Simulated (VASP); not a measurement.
# PbSe (Fm-3m) in VASP: a series of runs, part 2 of 2

VASP 6.6.1.

### Step 3. Single point, PBE+D3(BJ) (27.99 Å³/atom)

This run uses another cell than the first one, of 27.99 Å³/atom.

File INCAR:

```
SYSTEM = PbSe
  PREC = Accurate
  ENCUT = 500
  EDIFF = 1E-6
  ISMEAR = 0
  SIGMA = 0.01
  LREAL = .False.
  LASPH = .True.
  NELM = 120
  ALGO = Normal
  ISIF = 2
  LWAVE = .False.
  LCHARG = .False.
  GGA = PE
  IVDW = 12
  NBANDS = 17
  GGA_COMPAT = .False.
```

File KPOINTS:

```
Automatic mesh
0
Gamma
  10 10 10
  0 0 0
```

File POSCAR:

```
PbSe
1.0
    0.0000000000      3.0361180358      3.0361180358
    3.0361180358      0.0000000000      3.0361180358
    3.0361180358      3.0361180358      0.0000000000
Pb Se
1 1
Direct
    0.0000000000      0.0000000000      0.0000000000
    0.5000000000      0.5000000000      0.5000000000
```

Potentials or basis: VASP PAW PBE potentials, release 64 (Pb_d, Se).

On the command line:

```sh
$ cat potpaw_PBE.64/Pb_d/POTCAR potpaw_PBE.64/Se/POTCAR > POTCAR
$ mpirun -np 1 vasp_std > vasp.out
```

OUTCAR:

```text
SYSTEM = PbSe
   PREC = Accurate
   ENCUT = 500
   EDIFF = 1E-6
   ISMEAR = 0
   LREAL = .False.
   LASPH = .True.
   NELM = 120
   ISIF = 2
   GGA = PE
   IVDW = 12
 IVDW          = 12

 ion  position               nearest neighbor table
   1  0.000  0.000  0.000-   2 3.04   2 3.04   2 3.04   2 3.04   2 3.04   2 3.04
   2  0.500  0.500  0.500-   1 3.04   1 3.04   1 3.04   1 3.04   1 3.04   1 3.04

  LATTYP: Found a face centered cubic cell.
 ALAT       =     6.0722360716

  Lattice vectors:

 A1 = (   0.0000000000,   3.0361180358,   3.0361180358)
 A2 = (   3.0361180358,   0.0000000000,   3.0361180358)
 A3 = (   3.0361180358,   3.0361180358,   0.0000000000)

Analysis of symmetry for initial positions (statically):
=====================================================================
 Subroutine PRICEL returns:
 Original cell was already a primitive cell.

 Routine SETGRP: Setting up the symmetry group for a
 face centered cubic supercell.

 Subroutine GETGRP returns: Found 48 space group operations
 (whereof 48 operations were pure point group operations)
 out of a pool of 48 trial point group operations.

The static configuration has the point symmetry O_h .

Analysis of symmetry for dynamics (positions and initial velocities):
=====================================================================
 Subroutine PRICEL returns:
 Original cell was already a primitive cell.

 Routine SETGRP: Setting up the symmetry group for a
 face centered cubic supercell.

 Subroutine GETGRP returns: Found 48 space group operations
 (whereof 48 operations were pure point group operations)
 out of a pool of 48 trial point group operations.

The dynamic configuration has the point symmetry O_h .

 Subroutine INISYM returns: Found 48 space group operations
 (whereof 48 operations are pure point group operations),
 and found     1 'primitive' translations

----------------------------------------------------------------------------------------

                                     Primitive cell

  volume of cell :      55.9739

  direct lattice vectors                    reciprocal lattice vectors
     0.000000000  3.036118036  3.036118036    -0.164683979  0.164683979  0.164683979
     3.036118036  0.000000000  3.036118036     0.164683979 -0.164683979  0.164683979
     3.036118036  3.036118036  0.000000000     0.164683979  0.164683979 -0.164683979

  length of vectors
     4.293719303  4.293719303  4.293719303     0.285241019  0.285241019  0.285241019

  position of ions in fractional coordinates (direct lattice)
     0.000000000  0.000000000  0.000000000
     0.500000000  0.500000000  0.500000000

  ion indices of the primitive-cell ions
   primitive index   ion index
                 1           1
                 2           2

----------------------------------------------------------------------------------------

 KPOINTS: Automatic mesh

Automatic generation of k-mesh.
 Grid dimensions read from file:
 generate k-points for:   10   10   10

 Generating k-lattice:

  Cartesian coordinates                     Fractional coordinates (reciprocal lattice)
    -0.016468398  0.016468398  0.016468398     0.100000000  0.000000000  0.000000000
     0.016468398 -0.016468398  0.016468398     0.000000000  0.100000000  0.000000000
     0.016468398  0.016468398 -0.016468398     0.000000000  0.000000000  0.100000000

  Length of vectors
     0.028524102  0.028524102  0.028524102

  Shift w.r.t. Gamma in fractional coordinates (k-lattice)
     0.000000000  0.000000000  0.000000000

 Subroutine IBZKPT returns following result:
 ===========================================

 Found     47 irreducible k-points:

 Following reciprocal coordinates:
            Coordinates               Weight
  0.000000  0.000000  0.000000      1.000000
  0.100000  0.000000  0.000000      8.000000
  0.200000  0.000000  0.000000      8.000000
  0.300000  0.000000  0.000000      8.000000
  0.400000  0.000000  0.000000      8.000000
  0.500000  0.000000  0.000000      4.000000
[... 16 lines left out ...]
  0.300000  0.300000  0.000000      6.000000
  0.400000  0.300000  0.000000     24.000000
 [... further k-points ...]
   k-points           NKPTS =     47   k-points in BZ     NKDIM =     47   number of bands    NBANDS=     17
   number of dos      NEDOS =    301   number of ions     NIONS =      2
   total plane-waves  NPLWV =  32768
   dimension x,y,z NGX =    32 NGY =   32 NGZ =   32
   dimension x,y,z NGXF=    64 NGYF=   64 NGZF=   64
   ions per type =               1   1
   NGX,Y,Z   is equivalent  to a cutoff of  12.39, 12.39, 12.39 a.u.
   NGXF,Y,Z  is equivalent  to a cutoff of  24.78, 24.78, 24.78 a.u.
 SYSTEM =  PbSe
   PREC   = accura    normal or accurate (medium, high low for compatibility)
   ISTART =      0    job   : 0-new  1-cont  2-samecut
   ICHARG =      2    charge: 1-file 2-atom 10-const
   ISPIN  =      1    spin polarized calculation?
   LNONCOLLINEAR =      F non collinear calculations
   LSORBIT =      F    spin-orbit coupling
   LASPH  =      T    aspherical Exc in radial PAW
   ENCUT  =  500.0 eV  36.75 Ry    6.06 a.u.   7.83  7.83  7.83*2*pi/ulx,y,z
   NELM   =    120;   NELMIN=  2; NELMDL= -5     # of ELM steps
   EDIFF  = 0.1E-05   stopping-criterion for ELM
   LREAL  =      F    real-space projection
   EDIFFG = 0.1E-04   stopping-criterion for IOM
   NSW    =      0    number of steps for IOM
   IBRION =     -1    ionic relax: 0-MD 1-quasi-New 2-CG
   NFREE  =      0    steps in history (QN), initial steepest desc. (CG)
   ISIF   =      2    stress and relaxation
   ISYM   =      2    0-nonsym 1-usesym 2-fastsym
   POTIM  = 0.5000    time-step for ionic-motion
   TEBEG  =    0.0;   TEEND  =   0.0 temperature during run
   PSTRESS=    0.0 pullay stress
   NELECT =      20.0000    total number of electrons
   NUPDOWN=      -1.0000    fix difference up-down
   EMIN   =  10.00;   EMAX   =-10.00  energy-range for DOS
   EFERMI =   0.00;   METHOD = LEGACY
   ISMEAR =     0;   SIGMA  =   0.01  broadening in eV -4-tet -1-fermi 0-gaus
   EFERMI_NEDOS =   21; number of points for ismear=-14 and -15
   IALGO  =     38    algorithm
   IMIX   =      4    mixing-type and parameters
     AMIX     =   0.40;   BMIX     =  1.00
     AMIX_MAG =   1.60;   BMIX_MAG =  1.00
  volume/ion in A,a.u.               =      27.99       188.87
  Fermi-wavevector in a.u.,A,eV,Ry     =   1.161688  2.195272 18.361322  1.349519
  Thomas-Fermi vector in A             =   2.298257
   LORBIT       =      0    0 simple, 1 ext, 2 COOP (PROOUT), +10 PAW based schemes
   GGA     = PE    functional components
   LHFCALC =     F    Hartree Fock is set to
   AEXX    =    0.0000 exact exchange contribution
   IVDW    =    12    specifies the selected vdW correction
   LEPSILON=     F    determine dielectric tensor
   LRPA    =     F    only Hartree local field effects (RPA)
 non-spin polarized calculation
 Gauss-broadening in eV      SIGMA  =   0.01
  energy-cutoff  :      500.00
  volume of cell :       55.97
 maximum number of plane-waves:      1440
   NGX = 15   NGY = 15   NGZ = 15

 number of electron      20.0000006 magnetization

 Free energy of the ion-electron system (eV)
  ---------------------------------------------------
  ext. energy  EPLUGINS =         0.00000000
  ---------------------------------------------------
  free energy    TOTEN  =        -8.15040049 eV

  energy without entropy =       -8.15040049  energy(sigma->0) =       -8.15040049

 E-fermi :   5.5239     XC(G=0):  -9.6419

 val. band max:        5.3965489505   @ k =   0.5000   0.0000   0.0000
 cond. band min:       5.6039731351   @ k =   0.5000   0.0000   0.0000
 fundamental gap:      0.2074241846
 Fermi energy:         5.5239315440

 k-point     1 :       0.0000    0.0000    0.0000
  band No.  band energies     occupation
      1     -11.5060      2.00000
      2     -11.5060      2.00000
      3     -11.5060      2.00000
      4     -11.5032      2.00000
      5     -11.5032      2.00000
      6      -8.4300      2.00000
[... 9 lines left out ...]
     16      11.8343      0.00000
     17      13.4685      0.00000
[... 441 lines left out ...]
 k-point    24 :       0.4000    0.3000    0.0000
  band No.  band energies     occupation
      1     -11.6023      2.00000
      2     -11.5191      2.00000
      3     -11.4910      2.00000
      4     -11.4692      2.00000
      5     -11.4664      2.00000
      6      -7.2793      2.00000
[... 9 lines left out ...]
     16      16.1295      0.00000
     17      16.8713      0.00000

 [... further k-points ...]

------------------------ aborting loop because EDIFF is reached ----------------------------------------

 Edisp (eV)   -0.75503

 E8    (eV) :    -0.3521

  FORCE on cell =-STRESS in cart. coord.  units (eV):
  Direction    XX          YY          ZZ          XY          YZ          ZX
  --------------------------------------------------------------------------------------
  -------------------------------------------------------------------------------------
  Total       0.58041     0.58041     0.58041     0.00000     0.00000     0.00000
  in kB      16.61354    16.61354    16.61354     0.00000     0.00000     0.00000
  external pressure =       16.61 kB  Pullay stress =        0.00 kB

 VOLUME and BASIS-vectors are now :
 -----------------------------------------------------------------------------
  energy-cutoff  :      500.00
  volume of cell :       55.97
      direct lattice vectors                 reciprocal lattice vectors
     0.000000000  3.036118036  3.036118036    -0.164683979  0.164683979  0.164683979
     3.036118036  0.000000000  3.036118036     0.164683979 -0.164683979  0.164683979
     3.036118036  3.036118036  0.000000000     0.164683979  0.164683979 -0.164683979

 POSITION                                       TOTAL-FORCE (eV/Angst)
 -----------------------------------------------------------------------------------
      0.00000      0.00000      0.00000         0.000000     -0.000000      0.000000
      3.03612      3.03612      3.03612         0.000000      0.000000     -0.000000
 -----------------------------------------------------------------------------------
    total drift:                                0.000000     -0.000000     -0.000000

  FREE ENERGIE OF THE ION-ELECTRON SYSTEM (eV)
  ---------------------------------------------------
  free  energy   TOTEN  =        -8.9054269342 eV

  energy  without entropy=       -8.9054269342  energy(sigma->0) =       -8.90542693
```

stdout:

```text
POSCAR found type information on POSCAR PbSe
 POSCAR found :  2 types and       2 ions
 scaLAPACK will be used
 LDA part: xc-table for (Slater+PW92), standard interpolation
 POSCAR, INCAR and KPOINTS ok, starting setup
 FFT: planning ... GRIDC
 FFT: planning ... GRID_SOFT
 FFT: planning ... GRID
 WAVECAR not read
 entering main loop
```

Run time: 22 s. Hardware: 1 thread of Intel Xeon 8481C, shared host; peak memory 0.21 GiB.

Results:

```yaml
Free_energy: -8.9054 eV
Pressure: 1.7 GPa
Band_gap_on_the_k_mesh: 0.21 eV
Dispersion_energy_per_atom: -0.378 eV
```

Caveat: spin-orbit coupling is left out, which moves the levels of the heavy elements. A k mesh can miss the band edges.
